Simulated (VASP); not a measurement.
Crystal: Si.

```xyz
6
Lattice="5.9051 0.0000 0.0000 0.0000 5.9051 0.0000 0.0000 0.0000 2.8825" Properties=species:S:1:pos:R:3 pbc="T T T"
Si    0.8283    2.1243    0.7206
Si    5.0769    3.7809    0.7206
Si    2.1243    5.0769    2.1619
Si    3.7809    0.8283    2.1619
Si    2.9526    2.9526    0.0000
Si    0.0000    0.0000    1.4412
```

The cell was generated, and may not be a known phase.

```yaml
Program: VASP 6.6.1
Task: relaxation of cell and atoms
Functional: PBE
Potentials_or_basis: VASP PAW PBE potentials, release 64 (Si)
Cutoff: 500 eV
k_mesh: 4 × 4 × 6
Occupations: gaussian, width 0.1 eV
Spin: no spin polarisation
```

At the start: pressure 0.1 GPa; volume 16.75 Å³/atom.

**Question.** Where does the relaxation end?

**Answer.** Over 10 steps the energy falls by 63.3 meV/atom and the volume is 16.35 Å³/atom (-2.4 %); space group P-4n2 (No. 118, to 0.1 Å) before and after.

Step by step:
```csv
step,energy change (eV),largest force (eV/Å),pressure (GPa),volume (Å³)
1,0.0000,0.0480,0.09,100.51
2,-0.0982,0.1578,-1.18,100.61
3,-0.1617,0.2290,-1.56,100.62
4,-0.3268,0.2809,-2.01,100.52
5,-0.0116,0.4327,-0.60,99.75
6,-0.3427,0.3229,-2.12,100.45
7,-0.3448,0.0232,2.67,95.77
8,-0.3722,0.2166,0.19,97.91
9,-0.3797,0.0125,0.23,98.09
10,-0.3797,0.0093,0.22,98.08
```

Final structure:
```yaml
crystal:
  lattice:
    - [6.13916, 0.00000, 0.00000]
    - [0.00000, 6.13916, 0.00000]
    - [0.00000, 0.00000, 2.60221]
  atoms:
    - { symbol: Si, position: [0.13613, 0.36387, 0.25000] }
    - { symbol: Si, position: [0.86387, 0.63613, 0.25000] }
    - { symbol: Si, position: [0.36387, 0.86387, 0.75000] }
    - { symbol: Si, position: [0.63613, 0.13613, 0.75000] }
    - { symbol: Si, position: [0.50000, 0.50000, 0.00000] }
    - { symbol: Si, position: [0.00000, 0.00000, 0.50000] }
```

Caveat: the k points lie up to 0.40 Å⁻¹ apart in the final cell, too coarse for converged energies and pressures of a metal.

The PBE cell relaxation behind this (6 atoms in its input) needed 3.2 min (wall time) on one MPI rank of Intel Xeon (Emerald Rapids). The command was `mpirun -np 1 vasp_std > vasp.out`. The host was shared with other jobs, which can slow a run.
